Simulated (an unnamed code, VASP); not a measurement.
# One calculation of Al2Cu, two programs

```
Al Cu
1.0
     3.85360    0.00000    0.00000
     0.00000    3.85360    0.00000
     0.00000    0.00000    2.67090
Al Cu
2 1
Direct
  0.50000 0.00000 0.50000
  0.00000 0.50000 0.50000
  0.00000 0.00000 0.00000
```

Alike in both runs: task single point; functional LDA; k mesh 10 × 10 × 14; occupations gaussian, width 0.15 eV; no spin polarisation.

```csv
,VASP,unnamed code
version,VASP 6.6.1,unnamed code
potentials or method,"VASP PAW LDA potentials, release 64 (Al, Cu), cutoff 520 eV","scalar-relativistic, plane waves, PAW"
valence electrons in the cell,17,25
```

```tsv
	VASP	unnamed code	unnamed code less VASP
gap on the k mesh at the Fermi level (eV)	none	none	-
pressure (GPa)	22.7	22.3	-0.40
traceless stress, the component that is largest in VASP (GPa)	1.07	1.03	-0.043
```

LDA's correlation is that of Perdew and Zunger in VASP and of Perdew and Wang (1992) in the unnamed code. A gap of «none» marks a metal or a gap that the smearing closes. VASP's potentials hold 17 valence electrons a cell and the unnamed code's 25, so a difference there can come from the potentials and not from the codes.

Time and hardware:

- unnamed code: 8.4 s of wall time on 2 threads of an Arm Neoverse N1, started by `dft run input.yaml --threads 2 --pin off --max-ram 4096MiB --backend cpu --events-out ev --progress --plain --runs-dir out`.

Each run was timed once on a shared host, so it is rough. A time includes anything else that the run computed. The unnamed code was a development build. These times show the scale of the cost.
